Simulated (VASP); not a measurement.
The system is BC.

```
B C
1.0
     2.37211   -1.38037    0.00000
     2.37211    1.38037    0.00000
    -1.02507    0.00000    4.73509
B C
2 2
Direct
  0.71779 0.71779 0.82013
  0.28221 0.28221 0.17987
  0.38953 0.38953 0.83017
  0.61047 0.61047 0.16983
```

```yaml
Program: VASP 6.6.1
Task: relaxation of cell and atoms
Functional: PBE
Dispersion: D3(BJ)
Potentials_or_basis: VASP PAW PBE potentials, release 64 (B, C)
Cutoff: 600 eV
k_mesh: 8 × 8 × 4
Occupations: gaussian, width 0.1 eV
Spin: no spin polarisation
```

At the start: pressure -0.0 GPa; volume 7.75 Å³/atom.

**Question.** How do energy, volume and symmetry change on relaxing?

**Answer.** Over 23 steps the energy falls by 7.6 meV/atom and the volume is 7.60 Å³/atom (-2.0 %); space group C2/m (No. 12, to 0.1 Å) before and after.

Step by step:
| step | energy change (eV) | largest force (eV/Å) | pressure (GPa) | volume (Å³) |
| --- | --- | --- | --- | --- |
| 1 | 0.0000 | 0.3646 | -0.02 | 31.01 |
| 2 | -0.0108 | 0.2606 | 0.35 | 31.00 |
| 3 | -0.0122 | 0.2124 | 0.23 | 31.01 |
| 4 | -0.0114 | 0.2584 | 0.01 | 31.05 |
| 5 | -0.0134 | 0.0699 | 0.11 | 31.03 |
| 6 | -0.0140 | 0.0406 | -0.27 | 31.05 |
| 7 | -0.0141 | 0.0380 | -0.55 | 31.07 |
| 8 | -0.0146 | 0.0430 | -0.18 | 31.03 |
| 9 | -0.0149 | 0.0654 | 0.46 | 30.95 |
| 10 | -0.0154 | 0.0653 | 0.40 | 30.95 |
| 11 | -0.0166 | 0.0658 | 0.24 | 30.94 |
| 12 | -0.0184 | 0.0703 | -0.10 | 30.92 |
| 13 | -0.0196 | 0.1481 | -0.78 | 30.87 |
| 14 | -0.0198 | 0.1486 | -0.77 | 30.86 |
| 15 | -0.0204 | 0.1506 | -0.75 | 30.84 |
| 16 | -0.0217 | 0.1565 | -0.72 | 30.80 |
| 17 | -0.0240 | 0.1661 | -0.64 | 30.71 |
| 18 | -0.0273 | 0.1915 | -0.45 | 30.51 |
| 19 | -0.0191 | 0.2979 | -0.23 | 30.05 |
| 20 | -0.0265 | 0.2318 | -0.23 | 30.44 |
| 21 | -0.0289 | 0.1546 | 0.07 | 30.40 |
| 22 | -0.0303 | 0.0477 | 0.54 | 30.34 |
| 23 | -0.0306 | 0.0283 | 0.05 | 30.39 |

Final structure:
```
CELL_PARAMETERS angstrom
2.36577 -1.37907 -0.15895
2.36577 1.37907 -0.15895
-1.33760 0.00000 4.74706
ATOMIC_POSITIONS crystal
B 0.68690 0.68690 0.81494
B 0.31310 0.31310 0.18506
C 0.36042 0.36042 0.82683
C 0.63958 0.63958 0.17317
```

Timing: the PBE+D3(BJ) cell relaxation behind this (4 atoms in its input) took 4.4 min on one MPI rank of Intel Xeon (Emerald Rapids). Launch command: `mpirun -np 1 vasp_std > vasp.out`. The host was shared, so the time is rough.
